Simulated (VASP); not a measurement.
# CoO (R-3m) in VASP: notebook

The runs below take CoO through single point, with PBEsol, PBE, LDA.

Everything below comes from runs of VASP 6.6.1. Logs are shortened: lines on timing, memory, paths and dates and some standing lists are left out, and cuts for length are marked.

### Step 1. The cell of the first run

Symmetry: R-3m, No. 166, trigonal system. The conventional cell has a = 3.011 Å, b = 3.011 Å, c = 7.320 Å, α = 90.00°, β = 90.00°, γ = 120.00°. Within 2.8 Å of Co (site symmetry -3m) lie 6 O at 2.12 Å. Within 2.8 Å of O (site symmetry -3m) lie 6 Co at 2.12 Å.

### Step 2. Single point, PBEsol

Contents of INCAR:

```
SYSTEM = CoO
PREC     = Accurate       ! precision mode
ENCUT    = 520            ! plane-wave cutoff, eV
EDIFF    = 1E-7           ! SCF threshold, eV
ISMEAR   = -1             ! smearing method
SIGMA    = 0.05           ! smearing width, eV
LREAL    = .False.        ! projectors in reciprocal space
LASPH    = .True.         ! aspherical terms in the spheres
NELM     = 80             ! most SCF steps
ALGO     = Normal         ! electronic algorithm
ISIF     = 2              ! what is computed and relaxed
LWAVE    = .False.        ! write WAVECAR
LCHARG   = .False.        ! write CHGCAR
GGA      = PS             ! functional
NBANDS   = 14             ! bands
```

Contents of KPOINTS:

```
Automatic mesh
0
Gamma
  11 11 11
  0 0 0
```

Contents of POSCAR:

```
CoO
1.0
    1.5054695445      0.8691832468      2.4399269062
   -1.5054695445      0.8691832468      2.4399269062
    0.0000000000     -1.7383664936      2.4399269062
Co O
1 1
Direct
    0.0000000000      0.0000000000      0.0000000000
    0.5000000000      0.5000000000      0.5000000000
```

Potentials or basis: VASP PAW PBE potentials, release 64 (Co, O).

Command:

```
$ cat potpaw_PBE.64/Co/POTCAR potpaw_PBE.64/O/POTCAR > POTCAR
$ mpirun -np 1 vasp_std > vasp.out
```

OUTCAR:

```text
SYSTEM = CoO
   PREC = Accurate
   ENCUT = 520
   EDIFF = 1E-7
   ISMEAR = -1
   LREAL = .False.
   LASPH = .True.
   NELM = 80
   ISIF = 2
   GGA = PS

 ion  position               nearest neighbor table
   1  0.000  0.000  0.000-   2 2.12   2 2.12   2 2.12   2 2.12   2 2.12   2 2.12
   2  0.500  0.500  0.500-   1 2.12   1 2.12   1 2.12   1 2.12   1 2.12   1 2.12

  LATTYP: Found a trigonal (rhomboedric) cell.
 ALAT       =     2.9958573687
 COS(alpha) =     0.4949531368

  Lattice vectors:

 A1 = (   1.5054695445,   0.8691832468,   2.4399269062)
 A2 = (  -1.5054695445,   0.8691832468,   2.4399269062)
 A3 = (   0.0000000000,  -1.7383664936,   2.4399269062)

Analysis of symmetry for initial positions (statically):
=====================================================================
 Subroutine PRICEL returns:
 Original cell was already a primitive cell.

 Routine SETGRP: Setting up the symmetry group for a
 trigonal (rhombohedral) supercell.

 Subroutine GETGRP returns: Found 12 space group operations
 (whereof 12 operations were pure point group operations)
 out of a pool of 12 trial point group operations.

The static configuration has the point symmetry D_3d.

Analysis of symmetry for dynamics (positions and initial velocities):
=====================================================================
 Subroutine PRICEL returns:
 Original cell was already a primitive cell.

 Routine SETGRP: Setting up the symmetry group for a
 trigonal (rhombohedral) supercell.

 Subroutine GETGRP returns: Found 12 space group operations
 (whereof 12 operations were pure point group operations)
 out of a pool of 12 trial point group operations.

The dynamic configuration has the point symmetry D_3d.

 Subroutine INISYM returns: Found 12 space group operations
 (whereof 12 operations are pure point group operations),
 and found     1 'primitive' translations

----------------------------------------------------------------------------------------

                                     Primitive cell

  volume of cell :      19.1563

  direct lattice vectors                    reciprocal lattice vectors
     1.505469544  0.869183247  2.439926906     0.332122295  0.191750896  0.136616114
    -1.505469544  0.869183247  2.439926906    -0.332122295  0.191750896  0.136616114
     0.000000000 -1.738366494  2.439926906     0.000000000 -0.383501793  0.136616114

  length of vectors
     2.995857369  2.995857369  2.995857369     0.407108816  0.407108816  0.407108816

  position of ions in fractional coordinates (direct lattice)
     0.000000000  0.000000000  0.000000000
     0.500000000  0.500000000  0.500000000

  ion indices of the primitive-cell ions
   primitive index   ion index
                 1           1
                 2           2

----------------------------------------------------------------------------------------

 KPOINTS: Automatic mesh

Automatic generation of k-mesh.
 Grid dimensions read from file:
 generate k-points for:   11   11   11

 Generating k-lattice:

  Cartesian coordinates                     Fractional coordinates (reciprocal lattice)
     0.030192936  0.017431900  0.012419647     0.090909091  0.000000000  0.000000000
    -0.030192936  0.017431900  0.012419647     0.000000000  0.090909091  0.000000000
     0.000000000 -0.034863799  0.012419647     0.000000000  0.000000000  0.090909091

  Length of vectors
     0.037009892  0.037009892  0.037009892

  Shift w.r.t. Gamma in fractional coordinates (k-lattice)
     0.000000000  0.000000000  0.000000000

 Subroutine IBZKPT returns following result:
 ===========================================

 Found    146 irreducible k-points:

 Following reciprocal coordinates:
            Coordinates               Weight
  0.000000  0.000000  0.000000      1.000000
  0.090909  0.000000  0.000000      6.000000
  0.181818  0.000000  0.000000      6.000000
  0.272727 -0.000000  0.000000      6.000000
  0.363636 -0.000000 -0.000000      6.000000
  0.454545  0.000000 -0.000000      6.000000
[... 16 lines left out ...]
 -0.272727  0.181818  0.000000     12.000000
 -0.181818  0.181818  0.000000      6.000000
 [... further k-points ...]
   k-points           NKPTS =    146   k-points in BZ     NKDIM =    146   number of bands    NBANDS=     14
   number of dos      NEDOS =    301   number of ions     NIONS =      2
   total plane-waves  NPLWV =  13824
   dimension x,y,z NGX =    24 NGY =   24 NGZ =   24
   dimension x,y,z NGXF=    48 NGYF=   48 NGZF=   48
   ions per type =               1   1
   NGX,Y,Z   is equivalent  to a cutoff of  13.32, 13.32, 13.32 a.u.
   NGXF,Y,Z  is equivalent  to a cutoff of  26.64, 26.64, 26.64 a.u.
 SYSTEM =  CoO
   PREC   = accura    normal or accurate (medium, high low for compatibility)
   ISTART =      0    job   : 0-new  1-cont  2-samecut
   ICHARG =      2    charge: 1-file 2-atom 10-const
   ISPIN  =      1    spin polarized calculation?
   LNONCOLLINEAR =      F non collinear calculations
   LSORBIT =      F    spin-orbit coupling
   LASPH  =      T    aspherical Exc in radial PAW
   ENCUT  =  520.0 eV  38.22 Ry    6.18 a.u.   5.57  5.57  5.57*2*pi/ulx,y,z
   NELM   =     80;   NELMIN=  2; NELMDL= -5     # of ELM steps
   EDIFF  = 0.1E-06   stopping-criterion for ELM
   LREAL  =      F    real-space projection
   EDIFFG = 0.1E-05   stopping-criterion for IOM
   NSW    =      0    number of steps for IOM
   IBRION =     -1    ionic relax: 0-MD 1-quasi-New 2-CG
   NFREE  =      0    steps in history (QN), initial steepest desc. (CG)
   ISIF   =      2    stress and relaxation
   ISYM   =      2    0-nonsym 1-usesym 2-fastsym
   POTIM  = 0.5000    time-step for ionic-motion
   TEBEG  =    0.0;   TEEND  =   0.0 temperature during run
   PSTRESS=    0.0 pullay stress
   NELECT =      15.0000    total number of electrons
   NUPDOWN=      -1.0000    fix difference up-down
   EMIN   =  10.00;   EMAX   =-10.00  energy-range for DOS
   EFERMI =   0.00;   METHOD = LEGACY
   ISMEAR =    -1;   SIGMA  =   0.05  broadening in eV -4-tet -1-fermi 0-gaus
   EFERMI_NEDOS =   21; number of points for ismear=-14 and -15
   IALGO  =     38    algorithm
   IMIX   =      4    mixing-type and parameters
     AMIX     =   0.40;   BMIX     =  1.00
     AMIX_MAG =   1.60;   BMIX_MAG =  1.00
  volume/ion in A,a.u.               =       9.58        64.64
  Fermi-wavevector in a.u.,A,eV,Ry     =   1.508927  2.851458 30.978555  2.276860
  Thomas-Fermi vector in A             =   2.619316
   LORBIT       =      0    0 simple, 1 ext, 2 COOP (PROOUT), +10 PAW based schemes
   GGA     = PS    functional components
   LHFCALC =     F    Hartree Fock is set to
   AEXX    =    0.0000 exact exchange contribution
   IVDW    =     0    specifies the selected vdW correction
   LEPSILON=     F    determine dielectric tensor
   LRPA    =     F    only Hartree local field effects (RPA)
 non-spin polarized calculation
  energy-cutoff  :      520.00
  volume of cell :       19.16
 maximum number of plane-waves:       532
   NGX = 11   NGY = 11   NGZ = 11

 number of electron      15.0000006 magnetization

 Free energy of the ion-electron system (eV)
  ---------------------------------------------------
  ext. energy  EPLUGINS =         0.00000000
  ---------------------------------------------------
  free energy    TOTEN  =       -13.51076199 eV

  energy without entropy =      -13.46811234  energy(sigma->0) =      -13.48943716

 E-fermi :   7.6563     XC(G=0): -12.7289

 val. band max:        7.6554687190   @ k =  -0.1818   0.2727   0.1818
 cond. band min:       7.6565480027   @ k =  -0.3636   0.3636   0.0000
 fundamental gap:      0.0010792837
 Fermi energy:         7.6563297993

 k-point     1 :       0.0000    0.0000    0.0000
  band No.  band energies     occupation
      1     -12.6484      2.00000
      2       4.3158      2.00000
      3       4.3158      2.00000
      4       4.3631      2.00000
      5       6.3084      2.00000
      6       6.3084      2.00000
      7       6.3449      2.00000
      8       6.5873      2.00000
      9       6.5873      2.00000
     10       8.9673      0.00000
     11      24.5565      0.00000
     12      26.2131      0.00000
     13      26.2131      0.00000
     14      26.4154      0.00000

 k-point     2 :       0.0909    0.0000    0.0000
  band No.  band energies     occupation
      1     -12.5641      2.00000
      2       3.6980      2.00000
      3       4.0129      2.00000
      4       4.0548      2.00000
      5       6.3924      2.00000
      6       6.4166      2.00000
      7       6.4515      2.00000
      8       6.9124      2.00000
      9       6.9160      2.00000
     10       9.5047      0.00000
     11      23.1470      0.00000
     12      25.9325      0.00000
     13      26.1014      0.00000
     14      26.8605      0.00000

 k-point     3 :       0.1818    0.0000    0.0000
  band No.  band energies     occupation
      1     -12.3292      2.00000
      2       2.4721      2.00000
      3       3.4329      2.00000
      4       3.4749      2.00000
      5       6.5769      2.00000
      6       6.6032      2.00000
      7       6.6666      2.00000
      8       7.6007      1.50538
      9       7.6024      1.49273
     10      10.6606      0.00000
     11      21.0436      0.00000
     12      24.8660      0.00000
     13      25.0034      0.00000
     14      27.3574      0.00000

 k-point     4 :       0.2727   -0.0000    0.0000
  band No.  band energies     occupation
      1     -11.9992      2.00000
      2       1.2309      2.00000
      3       2.8856      2.00000
      4       2.9287      2.00000
      5       6.8190      2.00000
      6       6.8465      2.00000
      7       6.9373      2.00000
      8       8.3055      0.00000
      9       8.3098      0.00000
     10      11.8363      0.00000
     11      19.1719      0.00000
     12      23.4431      0.00000
     13      23.5623      0.00000
     14      27.7792      0.00000

 k-point     5 :       0.3636   -0.0000   -0.0000
  band No.  band energies     occupation
      1     -11.6690      2.00000
      2       0.2427      2.00000
      3       2.4836      2.00000
      4       2.5276      2.00000
      5       7.0499      1.99999
      6       7.0775      1.99998
      7       7.2487      1.99942
      8       8.8667      0.00000
      9       8.8772      0.00000
     10      12.6389      0.00000
     11      17.8891      0.00000
[... 276 lines left out ...]
 k-point    22 :      -0.3636    0.1818    0.0000
  band No.  band energies     occupation
      1     -11.4366      2.00000
      2       0.2205      2.00000
      3       2.0660      2.00000
      4       2.3421      2.00000
      5       7.0920      1.99997
      6       7.1313      1.99994
      7       7.3898      1.99037
      8       8.1270      0.00016
      9       9.1347      0.00000
     10      14.4224      0.00000
     11      17.2818      0.00000
     12      19.4799      0.00000
     13      22.4228      0.00000
     14      29.8620      0.00000

 k-point    23 :      -0.2727    0.1818    0.0000
  band No.  band energies     occupation
      1     -11.6408      2.00000
      2       0.6107      2.00000
      3       2.4125      2.00000
      4       2.4561      2.00000
      5       6.9228      2.00000
      6       7.0519      1.99999
      7       7.3232      1.99745
      8       7.7079      0.52587
      9       9.1388      0.00000
     10      13.6414      0.00000
     11      18.3402      0.00000
     12      19.7828      0.00000
     13      23.0657      0.00000
     14      28.6453      0.00000

 k-point    24 :      -0.1818    0.1818    0.0000
  band No.  band energies     occupation
      1     -11.9157      2.00000
      2       1.1972      2.00000
      3       2.7141      2.00000
      4       2.9134      2.00000
      5       6.7263      2.00000
      6       7.0229      1.99999
      7       7.0384      1.99999
      8       7.3975      1.98877
      9       8.8227      0.00000
     10      12.5429      0.00000
     11      19.5821      0.00000
     12      20.7869      0.00000
     13      24.0876      0.00000
     14      27.5906      0.00000

 [... further k-points ...]

------------------------ aborting loop because EDIFF is reached ----------------------------------------

  FORCE on cell =-STRESS in cart. coord.  units (eV):
  Direction    XX          YY          ZZ          XY          YZ          ZX
  --------------------------------------------------------------------------------------
  -------------------------------------------------------------------------------------
  Total       -3.2591541     -3.2591541     -3.2122721      0.0000000      0.0000000      0.0000000
  in kB     -272.5863440   -272.5863440   -268.6652646      0.0000000      0.0000000      0.0000000
  external PRESSURE =    -271.2793175 kB  Pullay stress =       0.0000000 kB

 VOLUME and BASIS-vectors are now :
 -----------------------------------------------------------------------------
  energy-cutoff  :      520.00
  volume of cell :       19.16
      direct lattice vectors                 reciprocal lattice vectors
     1.505469544  0.869183247  2.439926906     0.332122295  0.191750896  0.136616114
    -1.505469544  0.869183247  2.439926906    -0.332122295  0.191750896  0.136616114
     0.000000000 -1.738366494  2.439926906     0.000000000 -0.383501793  0.136616114

 POSITION                                       TOTAL-FORCE (eV/Angst)
 -----------------------------------------------------------------------------------
      0.00000      0.00000      0.00000         0.000000      0.000000      0.000000
      0.00000      0.00000      3.65989        -0.000000     -0.000000      0.000000
 -----------------------------------------------------------------------------------
    total drift:                               -0.000000      0.000000     -0.000000

  FREE ENERGIE OF THE ION-ELECTRON SYSTEM (eV)
  ---------------------------------------------------
  free  energy   TOTEN  =       -13.5107619854 eV

  energy  without entropy=      -13.4681123432  energy(sigma->0) =      -13.48943716
```

It took 29 s on 1 thread of AMD EPYC 9R45 (Zen 5), shared host; peak memory 0.13 GiB.

What came out:

```yaml
Free_energy: -13.5108 eV
Pressure: -27.1 GPa
Band_gap_on_the_k_mesh: zero (an odd number of electrons rules out a gap without spin polarisation)
```

Levels at points of the mesh, in eV from the Fermi level:
| k point | band 4 | band 5 | band 6 | band 7 | band 8 | band 9 | band 10 | band 11 |
| --- | --- | --- | --- | --- | --- | --- | --- | --- |
| (0.00, 0.00, 0.00) | -3.29 | -1.35 | -1.35 | -1.31 | -1.07 | -1.07 | 1.31 | 16.90 |

Caveat: the cell stands under tension; the PAW data sets were made with another functional, which shifts forces and pressure a little; an odd number of electrons without spin polarisation forces a metal; a magnetic or distorted state may lie lower; the run has no spin polarisation; semilocal functionals often make such compounds metallic where correlation or magnetic order opens a gap, which also shifts bond lengths. With open d or f shells a metallic result of PBEsol can be an artefact of self-interaction; +U or a hybrid may open a gap.

### Step 3. Single point, PBE, collinear spin, ferromagnetic start

This run uses another cell than the first one, of 10.15 Å³/atom.

Contents of INCAR:

```
ALGO = Normal
EDIFF = 1E-6
ENCUT = 520
GGA = PE
ISIF = 2
ISMEAR = -1
ISPIN = 2
LASPH = True
LCHARG = True
LELF = True
LMAXMIX = 4
LORBIT = 11
LREAL = False
LVHAR = True
LWAVE = False
MAGMOM = 2 0
NBANDS = 18
NELM = 150
PREC = Accurate
SIGMA = 0.05
```

Contents of KPOINTS:

```
k-points
0
Gamma
  11 11 11
```

Contents of POSCAR:

```
CoO
1.0
    1.5349960513      0.8862303835      2.4877807593
   -1.5349960513      0.8862303835      2.4877807593
    0.0000000000     -1.7724607669      2.4877807593
Co O
1 1
Direct
    0.0000000000      0.0000000000      0.0000000000
    0.5000000000      0.5000000000      0.5000000000
```

Potentials or basis: VASP PAW PBE potentials, release 64 (Co, O).

Command:

```
$ cat potpaw_PBE.64/Co/POTCAR potpaw_PBE.64/O/POTCAR > POTCAR
$ mpirun -np 1 vasp_std > vasp.out
```

Wall time 81 s (1 thread of AMD EPYC 9R45 (Zen 5), shared host); peak memory 0.18 GiB.

Results (log left out):

```
Free energy                                           : -13.0281 eV
Pressure                                              : -9.4 GPa
Band gap on the k mesh                                : zero (filled and empty bands overlap)
Net moment                                            : 2.98 μB per cell
Site moments                                          : Co +2.61; O +0.31 μB
Valence electrons inside the program's atomic spheres : Co 7.71; O 4.96
```

Stress tensor (GPa, compression positive):
```
-9.29  0.00  0.00
 0.00 -9.29  0.00
 0.00  0.00 -9.51
```

Levels at points of the mesh, in eV from the Fermi level:
Spin up:
| k point | band 5 | band 6 | band 7 | band 8 | band 9 | band 10 | band 11 | band 12 | band 13 | band 14 |
| --- | --- | --- | --- | --- | --- | --- | --- | --- | --- | --- |
| (0.00, 0.00, 0.00) | -3.03 | -2.97 | -2.91 | -2.91 | -2.86 | 0.77 | 16.72 | 17.70 | 17.70 | 17.91 |
Spin down:
```tsv
k point	band 3	band 4	band 5	band 6	band 7	band 8	band 9	band 10
(0.00, 0.00, 0.00)	-2.33	-2.28	-1.00	-1.00	-0.99	0.14	0.14	1.32
```

Caveat: the cell stands under tension; a cell with one magnetic atom can't hold antiferromagnetic order, which such compounds often take; semilocal functionals often make such compounds metallic where correlation or magnetic order opens a gap, which also shifts bond lengths. With open d or f shells a metallic result of PBE can be an artefact of self-interaction; +U or a hybrid may open a gap.

(Part 1 of 2 ends here.)
